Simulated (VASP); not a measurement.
# LaAsRuO (P4/nmm) in VASP: single point with r2SCAN

Aim: the single point of LaAsRuO with r2SCAN.

Program: VASP 6.6.1. These are calculated values, not measurements. Logs are shortened: lines on timing, memory, paths and dates and some standing lists are left out, and cuts for length are marked.

## 1. The cell of the first run

The structure is tetragonal, space group P4/nmm (No. 129). The conventional cell has a = 4.121 Å, b = 4.121 Å, c = 8.586 Å, α = 90.00°, β = 90.00°, γ = 90.00°. La (site symmetry 4mm) has 4 O at 2.38 Å within 3.1 Å. As (site symmetry 4mm) has 4 Ru at 2.42 Å within 3.2 Å. Within 3.2 Å of Ru (site symmetry -4m2) lie 4 As at 2.42 Å and 4 Ru at 2.91 Å. Within 3.1 Å of O (site symmetry -4m2) lie 4 La at 2.38 Å and 4 O at 2.91 Å.

## 2. Single point, r2SCAN

The input, POSCAR:

```
LaAsRuO
1.0
    4.1205687523      0.0000000000      0.0000000000
    0.0000000000      4.1205687523      0.0000000000
    0.0000000000      0.0000000000      8.5858337605
La As Ru O
2 2 2 2
Direct
    0.5000000000      0.0000000000      0.1397646240
    0.0000000000      0.5000000000      0.8602353760
    0.5000000000      0.0000000000      0.6488157647
    0.0000000000      0.5000000000      0.3511842353
    0.0000000000      0.0000000000      0.5000000000
    0.5000000000      0.5000000000      0.5000000000
    0.0000000000      0.0000000000      0.0000000000
    0.5000000000      0.5000000000      0.0000000000
```

The input, INCAR.step1:

```
SYSTEM = LaAsRuO
PREC = Accurate ; ENCUT = 520
ISMEAR = 0 ; SIGMA = 0.1
LREAL = .False. ; LASPH = .True.
NELM = 100 ; NBANDS = 46
GGA = PE ; ALGO = Normal
EDIFF = 1E-4 ; LWAVE = .True.
LCHARG = .False.
```

The input, INCAR.step2:

```
SYSTEM = LaAsRuO
PREC = Accurate ; ENCUT = 520
EDIFF = 1E-6 ; ISMEAR = 0
SIGMA = 0.1 ; LREAL = .False.
LASPH = .True. ; NELM = 100
ALGO = Normal ; ISIF = 2
LWAVE = .False. ; LCHARG = .False.
METAGGA = R2SCAN ; LMIXTAU = .True.
NBANDS = 46 ; ISTART = 1
```

The input, KPOINTS:

```
Automatic mesh
0
Gamma
  8 8 4
  0 0 0
```

Potentials or basis: VASP PAW PBE potentials, release 64 (La, As, Ru_pv, O).

Started as:

```bash
cat potpaw_PBE.64/La/POTCAR potpaw_PBE.64/As/POTCAR potpaw_PBE.64/Ru_pv/POTCAR potpaw_PBE.64/O/POTCAR > POTCAR
cp INCAR.step1 INCAR
mpirun -np 1 vasp_std > vasp.out
cp INCAR.step2 INCAR
mpirun -np 1 vasp_std > vasp.out
```

OUTCAR:

```text
SYSTEM = LaAsRuO
   PREC = Accurate
   ENCUT = 520
   EDIFF = 1E-6
   ISMEAR = 0
   LREAL = .False.
   LASPH = .True.
   NELM = 100
   ISIF = 2
   METAGGA = R2SCAN
   ISTART = 1

 ion  position               nearest neighbor table
   1  0.500  0.000  0.140-   7 2.38   8 2.38   8 2.38   7 2.38
   2  0.000  0.500  0.860-   7 2.38   8 2.38   7 2.38   8 2.38
   3  0.500  0.000  0.649-   5 2.42   6 2.42   6 2.42   5 2.42
   4  0.000  0.500  0.351-   5 2.42   6 2.42   5 2.42   6 2.42
   5  0.000  0.000  0.500-   3 2.42   4 2.42   4 2.42   3 2.42   6 2.91   6 2.91   6 2.91   6 2.91

   6  0.500  0.500  0.500-   3 2.42   4 2.42   3 2.42   4 2.42   5 2.91   5 2.91   5 2.91   5 2.91

   7  0.000  0.000  0.000-   1 2.38   2 2.38   2 2.38   1 2.38
   8  0.500  0.500  0.000-   1 2.38   2 2.38   1 2.38   2 2.38

  LATTYP: Found a simple tetragonal cell.
 ALAT       =     4.1205687523
 C/A-ratio  =     2.0836525918

  Lattice vectors:

 A1 = (   4.1205687523,   0.0000000000,   0.0000000000)
 A2 = (   0.0000000000,   4.1205687523,   0.0000000000)
 A3 = (   0.0000000000,   0.0000000000,   8.5858337605)

Analysis of symmetry for initial positions (statically):
=====================================================================
 Subroutine PRICEL returns:
 Original cell was already a primitive cell.

 Routine SETGRP: Setting up the symmetry group for a
 simple tetragonal supercell.

 Subroutine GETGRP returns: Found 16 space group operations
 (whereof  8 operations were pure point group operations)
 out of a pool of 16 trial point group operations.

The static configuration has the point symmetry D_2d.
 The point group associated with its full space group is D_4h.

Analysis of symmetry for dynamics (positions and initial velocities):
=====================================================================
 Subroutine PRICEL returns:
 Original cell was already a primitive cell.

 Routine SETGRP: Setting up the symmetry group for a
 simple tetragonal supercell.

 Subroutine GETGRP returns: Found 16 space group operations
 (whereof  8 operations were pure point group operations)
 out of a pool of 16 trial point group operations.

The dynamic configuration has the point symmetry D_2d.
 The point group associated with its full space group is D_4h.

 Subroutine INISYM returns: Found 16 space group operations
 (whereof  8 operations are pure point group operations),
 and found     1 'primitive' translations

----------------------------------------------------------------------------------------

                                     Primitive cell

[... 111 lines left out ...]
   TEBEG  =    0.0;   TEEND  =   0.0 temperature during run
   PSTRESS=    0.0 pullay stress
   NELECT =      72.0000    total number of electrons
   NUPDOWN=      -1.0000    fix difference up-down
   EMIN   =  10.00;   EMAX   =-10.00  energy-range for DOS
   EFERMI =   0.00;   METHOD = LEGACY
   ISMEAR =     0;   SIGMA  =   0.10  broadening in eV -4-tet -1-fermi 0-gaus
   EFERMI_NEDOS =   21; number of points for ismear=-14 and -15
   IALGO  =     38    algorithm
   IMIX   =      4    mixing-type and parameters
     AMIX     =   0.40;   BMIX     =  1.00
     AMIX_MAG =   1.60;   BMIX_MAG =  1.00
  volume/ion in A,a.u.               =      18.22       122.97
  Fermi-wavevector in a.u.,A,eV,Ry     =   1.294057  2.445413 22.784091  1.674583
  Thomas-Fermi vector in A             =   2.425664
   LORBIT       =      0    0 simple, 1 ext, 2 COOP (PROOUT), +10 PAW based schemes
   METAGGA = R2SCAN    functional components
   LHFCALC =     F    Hartree Fock is set to
   AEXX    =    0.0000 exact exchange contribution
   IVDW    =     0    specifies the selected vdW correction
   LEPSILON=     F    determine dielectric tensor
   LRPA    =     F    only Hartree local field effects (RPA)
 non-spin polarized calculation
 Gauss-broadening in eV      SIGMA  =   0.10
  energy-cutoff  :      520.00
  volume of cell :      145.78
 maximum number of plane-waves:      3946
 NGX is ok and might be reduce to    32
   NGX = 15   NGY = 15   NGZ = 31

 number of electron      72.0000018 magnetization

 Free energy of the ion-electron system (eV)
  ---------------------------------------------------
  ext. energy  EPLUGINS =         0.00000000
  ---------------------------------------------------
  free energy    TOTEN  =      -168.64552042 eV

  energy without entropy =     -168.63479636  energy(sigma->0) =     -168.64015839

 E-fermi :   8.1254     XC(G=0): -11.6054

 val. band max:        8.1122253082   @ k =   0.5000   0.3750   0.0000
 cond. band min:       8.1801784689   @ k =   0.0000   0.0000   0.5000
 fundamental gap:      0.0679531606
 Fermi energy:         8.1253589916

 k-point     1 :       0.0000    0.0000    0.0000
  band No.  band energies     occupation
      1     -35.5945      2.00000
      2     -35.5945      2.00000
      3     -35.3381      2.00000
      4     -35.3381      2.00000
      5     -35.2892      2.00000
      6     -35.2194      2.00000
[... 1165 lines left out ...]
     45      11.4511      0.00000
     46      11.4650      0.00000

 [... further k-points ...]

------------------------ aborting loop because EDIFF is reached ----------------------------------------

  FORCE on cell =-STRESS in cart. coord.  units (eV):
  Direction    XX          YY          ZZ          XY          YZ          ZX
  --------------------------------------------------------------------------------------
  -------------------------------------------------------------------------------------
  Total       -0.0468465     -0.0468465     -0.0946567      0.0000000      0.0000000      0.0000000
  in kB       -0.5148618     -0.5148618     -1.0403155      0.0000000      0.0000000      0.0000000
  external PRESSURE =      -0.6900130 kB  Pullay stress =       0.0000000 kB

 VOLUME and BASIS-vectors are now :
 -----------------------------------------------------------------------------
  energy-cutoff  :      520.00
  volume of cell :      145.78
      direct lattice vectors                 reciprocal lattice vectors
     4.120568752  0.000000000  0.000000000     0.242684945  0.000000000  0.000000000
     0.000000000  4.120568752  0.000000000     0.000000000  0.242684945  0.000000000
     0.000000000  0.000000000  8.585833760     0.000000000  0.000000000  0.116470925

 POSITION                                       TOTAL-FORCE (eV/Angst)
 -----------------------------------------------------------------------------------
      2.06028      0.00000      1.20000        -0.000000     -0.000000     -0.028046
      0.00000      2.06028      7.38584         0.000000     -0.000000      0.028046
      2.06028      0.00000      5.57062         0.000000      0.000000      0.038328
      0.00000      2.06028      3.01521         0.000000      0.000000     -0.038328
      0.00000      0.00000      4.29292         0.000000      0.000000     -0.000000
      2.06028      2.06028      4.29292        -0.000000     -0.000000     -0.000000
      0.00000      0.00000      0.00000         0.000000     -0.000000     -0.000000
      2.06028      2.06028      0.00000         0.000000      0.000000     -0.000000
 -----------------------------------------------------------------------------------
    total drift:                                0.000000      0.000000      0.000000

  FREE ENERGIE OF THE ION-ELECTRON SYSTEM (eV)
  ---------------------------------------------------
  free  energy   TOTEN  =      -168.6455204158 eV

  energy  without entropy=     -168.6347963607  energy(sigma->0) =     -168.64015839
```

OSZICAR.step1:

```text
N       E                     dE             d eps       ncg     rms          rms(c)
DAV:   1     0.944144570053E+03    0.94414E+03   -0.30826E+04  4482   0.226E+03
DAV:   2     0.139028281552E+03   -0.80512E+03   -0.76627E+03  4612   0.485E+02
DAV:   3    -0.372910859770E+02   -0.17632E+03   -0.16977E+03  6094   0.223E+02
DAV:   4    -0.657157497584E+02   -0.28425E+02   -0.27089E+02  7440   0.712E+01
DAV:   5    -0.689269338874E+02   -0.32112E+01   -0.30616E+01  7648   0.229E+01    0.221E+01
DAV:   6    -0.636150184698E+02    0.53119E+01   -0.68870E+01  6576   0.364E+01    0.992E+00
DAV:   7    -0.628738600006E+02    0.74116E+00   -0.17238E+01  7136   0.251E+01    0.764E+00
DAV:   8    -0.628342296550E+02    0.39630E-01   -0.24301E+00  6928   0.929E+00    0.311E+00
DAV:   9    -0.628090612335E+02    0.25168E-01   -0.28050E-01  7288   0.312E+00    0.655E-01
DAV:  10    -0.628134575611E+02   -0.43963E-02   -0.46477E-02  7312   0.110E+00    0.262E-01
DAV:  11    -0.628143131764E+02   -0.85562E-03   -0.84750E-03  7336   0.510E-01    0.861E-02
DAV:  12    -0.628144880941E+02   -0.17492E-03   -0.14845E-03  6248   0.203E-01    0.550E-02
DAV:  13    -0.628144863149E+02    0.17791E-05   -0.61093E-04  5392   0.128E-01
   1 F= -.62814486E+02 E0= -.62808772E+02  d E =-.114285E-01
```

Wall time 46 min (1 thread of Oxide Virtual Turin-like, shared host); peak memory 0.45 GiB.

Results:

| Item | Value |
| --- | --- |
| Free energy | -168.6455 eV |
| Pressure | -0.1 GPa |
| Largest force | 0.038 eV/Å |
| Band gap on the k mesh | zero (bands 36 and 37 overlap by 0.81 eV) |

Forces on the atoms (eV/Å):
```
La   0.000  0.000 -0.028
La   0.000  0.000  0.028
As   0.000  0.000  0.038
As   0.000  0.000 -0.038
Ru   0.000  0.000  0.000
Ru   0.000  0.000  0.000
O    0.000  0.000  0.000
O    0.000  0.000  0.000
```

Caveat: the PAW data sets were made with another functional, which shifts forces and pressure a little; spin-orbit coupling is left out, which moves the levels of the heavy elements.

The gap in the log of VASP goes by the Fermi energy; the results here count the filled bands.